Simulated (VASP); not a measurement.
# C2SO2 in VASP: notebook

C2SO2 is run at these levels: LDA; tasks: single point.

Program: VASP 6.6.1. These are calculated values, not measurements. Logs are shortened: lines on timing, memory, paths and dates and some standing lists are left out, and cuts for length are marked.

**1. The cell of the first run**

The cell holds a disordered packing, 15 atoms: a = 7.507 Å, b = 7.507 Å, c = 7.507 Å, α = 90.00°, β = 90.00°, γ = 90.00°.

**2. Single point, LDA**

Contents of INCAR:

```
SYSTEM = C2SO2
ALGO = Normal
EDIFF = 1E-6
ENCUT = 1000
GGA = CA
GGA_COMPAT = .False.
ISIF = 2
ISMEAR = -1
LASPH = .True.
LCHARG = .False.
LREAL = Auto
LWAVE = .False.
NBANDS = 52
NELM = 120
PREC = Accurate
SIGMA = 0.02
```

Contents of KPOINTS:

```
k-points
0
Gamma
  1 1 1
  0 0 0
```

Contents of POSCAR:

```
C2SO2
1.0
    7.5066610000      0.0000000000      0.0000000000
    0.0000000000      7.5066610000      0.0000000000
    0.0000000000      0.0000000000      7.5066610000
O C S
6 6 3
Direct
    0.7226857361      0.5794648085     -0.0230529345
   -0.0224177040      1.0529208789      0.4958866883
    0.3329821826      0.3308509766      0.5760858312
    0.9625003112      0.4564086660      0.6209969791
    0.7496778360      0.0803258074      0.8499478835
    0.3442491385      0.0057543999      0.3129816358
    0.6545668235      0.5546667703      0.1133134132
    0.0623766503      0.9858110618      0.6061862529
    0.3239090296      0.3378935076      0.7301343756
    0.9169570079      0.5914160370      0.5730116458
    0.6882791423      0.1938144108      0.7728193817
    0.4136587945     -0.0315644652      0.1850448588
    0.5631200463      0.5187969190      0.2962123345
    0.1750783559      0.8961825463      0.7556812768
    0.3107406493      0.3466388752      0.9369338773
```

Potentials or basis: VASP PAW LDA potentials, release 64 (O_h, C_h, S).

Run with:

```bash
> cat potpaw_LDA.64/O_h/POTCAR potpaw_LDA.64/C_h/POTCAR potpaw_LDA.64/S/POTCAR > POTCAR
> mpirun -np 1 vasp_gam > vasp.out
```

OUTCAR:

```text
SYSTEM = C2SO2
   EDIFF = 1E-6
   ENCUT = 1000
   GGA = CA
   ISIF = 2
   ISMEAR = -1
   LASPH = .True.
   LREAL = Auto
   NELM = 120
   PREC = Accurate

 ion  position               nearest neighbor table
   1  0.723  0.579  0.977-   7 1.16
   2  0.978  0.053  0.496-   8 1.16
   3  0.333  0.331  0.576-   9 1.16
   4  0.963  0.456  0.621-  10 1.13
   5  0.750  0.080  0.850-  11 1.13
   6  0.344  0.006  0.313-  12 1.13
   7  0.655  0.555  0.113-   1 1.16  13 1.56
   8  0.062  0.986  0.606-   2 1.16  14 1.56
   9  0.324  0.338  0.730-   3 1.16  15 1.56
  10  0.917  0.591  0.573-   4 1.13
  11  0.688  0.194  0.773-   5 1.13
  12  0.414  0.968  0.185-   6 1.13
  13  0.563  0.519  0.296-   7 1.56
  14  0.175  0.896  0.756-   8 1.56
  15  0.311  0.347  0.937-   9 1.56

  LATTYP: Found a simple cubic cell.
 ALAT       =     7.5066610000

  Lattice vectors:

 A1 = (   7.5066610000,   0.0000000000,   0.0000000000)
 A2 = (   0.0000000000,   7.5066610000,   0.0000000000)
 A3 = (   0.0000000000,   0.0000000000,   7.5066610000)

Analysis of symmetry for initial positions (statically):
=====================================================================
 Subroutine PRICEL returns:
 Original cell was already a primitive cell.

 Routine SETGRP: Setting up the symmetry group for a
 simple cubic supercell.

 Subroutine GETGRP returns: Found  1 space group operations
 (whereof  1 operations were pure point group operations)
 out of a pool of 48 trial point group operations.

The static configuration has the point symmetry C_1 .

Analysis of symmetry for dynamics (positions and initial velocities):
=====================================================================
 Subroutine PRICEL returns:
 Original cell was already a primitive cell.

 Routine SETGRP: Setting up the symmetry group for a
 simple cubic supercell.

 Subroutine GETGRP returns: Found  1 space group operations
 (whereof  1 operations were pure point group operations)
 out of a pool of 48 trial point group operations.

The dynamic configuration has the point symmetry C_1 .

 Subroutine INISYM returns: Found  1 space group operations
 (whereof  1 operations are pure point group operations),
 and found     1 'primitive' translations

----------------------------------------------------------------------------------------

                                     Primitive cell

  volume of cell :     423.0000

  direct lattice vectors                    reciprocal lattice vectors
     7.506661000  0.000000000  0.000000000     0.133215021  0.000000000  0.000000000
     0.000000000  7.506661000  0.000000000     0.000000000  0.133215021  0.000000000
     0.000000000  0.000000000  7.506661000     0.000000000  0.000000000  0.133215021

  length of vectors
     7.506661000  7.506661000  7.506661000     0.133215021  0.133215021  0.133215021

  position of ions in fractional coordinates (direct lattice)
     0.722685736  0.579464808  0.976947065
     0.977582296  0.052920879  0.495886688
     0.332982183  0.330850977  0.576085831
     0.962500311  0.456408666  0.620996979
     0.749677836  0.080325807  0.849947884
     0.344249138  0.005754400  0.312981636
     0.654566823  0.554666770  0.113313413
     0.062376650  0.985811062  0.606186253
     0.323909030  0.337893508  0.730134376
     0.916957008  0.591416037  0.573011646
     0.688279142  0.193814411  0.772819382
     0.413658795  0.968435535  0.185044859
     0.563120046  0.518796919  0.296212334
     0.175078356  0.896182546  0.755681277
     0.310740649  0.346638875  0.936933877

  ion indices of the primitive-cell ions
   primitive index   ion index
                 1           1
                 2           2
                 3           3
                 4           4
                 5           5
                 6           6
                 7           7
                 8           8
                 9           9
                10          10
                11          11
                12          12
                13          13
                14          14
                15          15

----------------------------------------------------------------------------------------

 KPOINTS: k-points

Automatic generation of k-mesh.
 Grid dimensions read from file:
 generate k-points for:    1    1    1

 Generating k-lattice:

  Cartesian coordinates                     Fractional coordinates (reciprocal lattice)
     0.133215021  0.000000000  0.000000000     1.000000000  0.000000000  0.000000000
     0.000000000  0.133215021  0.000000000     0.000000000  1.000000000  0.000000000
     0.000000000  0.000000000  0.133215021     0.000000000  0.000000000  1.000000000

  Length of vectors
     0.133215021  0.133215021  0.133215021

  Shift w.r.t. Gamma in fractional coordinates (k-lattice)
     0.000000000  0.000000000  0.000000000

 Subroutine IBZKPT returns following result:
 ===========================================

 Found      1 irreducible k-points:

 Following reciprocal coordinates:
            Coordinates               Weight
  0.000000  0.000000  0.000000      1.000000
   k-points           NKPTS =      1   k-points in BZ     NKDIM =      1   number of bands    NBANDS=     52
   number of dos      NEDOS =    301   number of ions     NIONS =     15
   total plane-waves  NPLWV = 512000
   dimension x,y,z NGX =    80 NGY =   80 NGZ =   80
   dimension x,y,z NGXF=   160 NGYF=  160 NGZF=  160
   ions per type =               6   6   3
   NGX,Y,Z   is equivalent  to a cutoff of  17.72, 17.72, 17.72 a.u.
   NGXF,Y,Z  is equivalent  to a cutoff of  35.43, 35.43, 35.43 a.u.
 SYSTEM =  C2SO2
   PREC   = accura    normal or accurate (medium, high low for compatibility)
   ISTART =      0    job   : 0-new  1-cont  2-samecut
   ICHARG =      2    charge: 1-file 2-atom 10-const
   ISPIN  =      1    spin polarized calculation?
   LNONCOLLINEAR =      F non collinear calculations
   LSORBIT =      F    spin-orbit coupling
   LASPH  =      T    aspherical Exc in radial PAW
   ENCUT  = 1000.0 eV  73.50 Ry    8.57 a.u.  19.36 19.36 19.36*2*pi/ulx,y,z
   NELM   =    120;   NELMIN=  2; NELMDL= -5     # of ELM steps
   EDIFF  = 0.1E-05   stopping-criterion for ELM
   LREAL  =      T    real-space projection
   EDIFFG = 0.1E-04   stopping-criterion for IOM
   NSW    =      0    number of steps for IOM
[... 5 lines left out ...]
   TEBEG  =    0.0;   TEEND  =   0.0 temperature during run
   PSTRESS=    0.0 pullay stress
   NELECT =      78.0000    total number of electrons
   NUPDOWN=      -1.0000    fix difference up-down
   EMIN   =  10.00;   EMAX   =-10.00  energy-range for DOS
   EFERMI =   0.00;   METHOD = LEGACY
   ISMEAR =    -1;   SIGMA  =   0.02  broadening in eV -4-tet -1-fermi 0-gaus
   EFERMI_NEDOS =   21; number of points for ismear=-14 and -15
   IALGO  =     38    algorithm
   IMIX   =      4    mixing-type and parameters
     AMIX     =   0.40;   BMIX     =  1.00
     AMIX_MAG =   1.60;   BMIX_MAG =  1.00
  volume/ion in A,a.u.               =      28.20       190.30
  Fermi-wavevector in a.u.,A,eV,Ry     =   0.931808  1.760861 11.813467  0.868265
  Thomas-Fermi vector in A             =   2.058340
   LORBIT       =      0    0 simple, 1 ext, 2 COOP (PROOUT), +10 PAW based schemes
   GGA     = CA    functional components
   LHFCALC =     F    Hartree Fock is set to
   AEXX    =    0.0000 exact exchange contribution
   IVDW    =     0    specifies the selected vdW correction
   LEPSILON=     F    determine dielectric tensor
   LRPA    =     F    only Hartree local field effects (RPA)
 non-spin polarized calculation
  energy-cutoff  :     1000.00
  volume of cell :      423.00
 maximum number of plane-waves:     15276
 NGX is ok and might be reduce to    80
   NGX = 39   NGY = 39   NGZ = 39

 number of electron      77.9999999 magnetization

 Free energy of the ion-electron system (eV)
  ---------------------------------------------------
  ext. energy  EPLUGINS =         0.00000000
  ---------------------------------------------------
  free energy    TOTEN  =      -112.05315553 eV

  energy without entropy =     -112.05315553  energy(sigma->0) =     -112.05315553

 E-fermi :  -3.0253     XC(G=0):  -6.3492

 val. band max:       -3.5480485934   @ k =   0.0000   0.0000   0.0000
 cond. band min:       1.1774242986   @ k =   0.0000   0.0000   0.0000
 fundamental gap:      4.7254728920
 Fermi energy:        -3.0252555738

 k-point     1 :       0.0000    0.0000    0.0000
  band No.  band energies     occupation
      1     -25.5313      2.00000
      2     -25.3880      2.00000
      3     -25.3668      2.00000
      4     -24.8323      2.00000
      5     -24.7699      2.00000
      6     -24.6611      2.00000
[... 43 lines left out ...]
     50       1.9389      0.00000
     51       2.0997      0.00000
 [bands above 51 left out]

------------------------ aborting loop because EDIFF is reached ----------------------------------------

  FORCE on cell =-STRESS in cart. coord.  units (eV):
  Direction    XX          YY          ZZ          XY          YZ          ZX
  --------------------------------------------------------------------------------------
  -------------------------------------------------------------------------------------
  Total       -0.6421069     -1.2334356     -1.8124326      0.0014826      0.3019311     -0.0388455
  in kB       -2.4320779     -4.6718260     -6.8648656      0.0056157      1.1436103     -0.1471333
  external PRESSURE =      -4.6562565 kB  Pullay stress =       0.0000000 kB

 VOLUME and BASIS-vectors are now :
 -----------------------------------------------------------------------------
  energy-cutoff  :     1000.00
  volume of cell :      423.00
      direct lattice vectors                 reciprocal lattice vectors
     7.506661000  0.000000000  0.000000000     0.133215021  0.000000000  0.000000000
     0.000000000  7.506661000  0.000000000     0.000000000  0.133215021  0.000000000
     0.000000000  0.000000000  7.506661000     0.000000000  0.000000000  0.133215021

 POSITION                                       TOTAL-FORCE (eV/Angst)
 -----------------------------------------------------------------------------------
      5.42496      4.34985      7.33361         0.073625      0.029203     -0.148724
      7.33838      0.39726      3.72245        -0.042748      0.026810     -0.025171
      2.49958      2.48359      4.32448         0.006645     -0.003733     -0.170886
      7.22516      3.42611      4.66161         0.034828     -0.133124      0.038681
      5.62758      0.60298      6.38027         0.029762     -0.001808      0.022837
      2.58416      0.04320      2.34945         0.000274      0.005836      0.042056
      4.91361      4.16370      0.85061        -0.223324     -0.075548      0.432361
      0.46824      7.40015      4.55043         0.245731     -0.203054      0.303874
      2.43148      2.53645      5.48087        -0.013003      0.001387      0.481863
      6.88329      4.43956      4.30140        -0.028978      0.136257     -0.032360
      5.16668      1.45490      5.80129        -0.011546      0.000915     -0.006164
      3.10520      7.26972      1.38907        -0.011043     -0.003564     -0.051038
      4.22715      3.89443      2.22357         0.140727      0.050718     -0.283574
      1.31425      6.72734      5.67264        -0.214455      0.168708     -0.296737
      2.33262      2.60210      7.03324         0.013506      0.000998     -0.307020
 -----------------------------------------------------------------------------------
    total drift:                               -0.012162      0.003869     -0.003809

  FREE ENERGIE OF THE ION-ELECTRON SYSTEM (eV)
  ---------------------------------------------------
  free  energy   TOTEN  =      -112.0531555332 eV

  energy  without entropy=     -112.0531555332  energy(sigma->0) =     -112.05315553
```

It took 52 s on 1 thread of Intel Xeon Platinum 8488C (Sapphire Rapids), shared host; peak memory 0.7 GiB.

What came out:

```yaml
Free_energy: -112.0532 eV
Pressure: -0.5 GPa
Largest_force: 0.492 eV/Å
```

Forces on the atoms (eV/Å):
```
O    0.074  0.029 -0.149
O   -0.043  0.027 -0.025
O    0.007 -0.004 -0.171
O    0.035 -0.133  0.039
O    0.030 -0.002  0.023
O    0.000  0.006  0.042
C   -0.223 -0.076  0.432
C    0.246 -0.203  0.304
C   -0.013  0.001  0.482
C   -0.029  0.136 -0.032
C   -0.012  0.001 -0.006
C   -0.011 -0.004 -0.051
S    0.141  0.051 -0.284
S   -0.214  0.169 -0.297
S    0.014  0.001 -0.307
```

Caveat: the k points lie up to 0.84 Å⁻¹ apart, too coarse for converged energies, forces and pressures.

[end of part 1 of 2]
